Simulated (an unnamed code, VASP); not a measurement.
## Two plane-wave programs on SnS2

```xyz
3
Lattice="3.6513 0.0000 0.0000 -1.8257 3.1621 0.0000 0.0000 0.0000 6.0589" Properties=species:S:1:pos:R:3 pbc="T T T"
Sn    0.0000    0.0000    0.0000
S     1.8257    1.0540    1.4738
S     0.0000    2.1081    4.5851
```

Alike in both runs: task relaxation of cell and atoms; functional PBEsol; k mesh 12 × 12 × 6; no spin polarisation.

```csv
,VASP,unnamed code
version,VASP 6.6.1,unnamed code
potentials or method,"VASP PAW PBE potentials, release 64 (Sn_d, S)","scalar-relativistic, plane waves, PAW"
plane-wave cutoff (eV),500,420
occupations,"gaussian, width 0.01 eV",fixed
valence electrons in the cell,26,26
```

|  | VASP | unnamed code | unnamed code less VASP |
| --- | --- | --- | --- |
| gap on the k mesh at the Fermi level, each at its own relaxed structure (eV) | 1.43 | 1.44 | +0.003 |
| relaxed volume (Å³/atom) | 23.25 | 23.36 | +0.107 |
| relaxed length of the cell vector where the two differ most in proportion (Å) | 6.048 | 6.071 | +0.0233 |

VASP's potentials were made for PBE, not for PBEsol.

Run times:

|  | VASP | unnamed code |
| --- | --- | --- |
| wall time | not given | 17 s |
| run on | 1 core | 1 thread |
| processor | virtual AMD Turin | Intel Xeon Platinum 8488C (Sapphire Rapids) |
| launch command | `mpirun -np 1 vasp_std > vasp.out` | `dft run input.yaml --threads 1 --pin off --max-ram 3072MiB --backend cpu --events-out ev --progress --plain --runs-dir out` |

Each time is that of a single run on a shared host, so it is rough. The unnamed code's time covers its whole relaxation, of 4 steps. The unnamed code was a development build. These times show the scale of the cost.
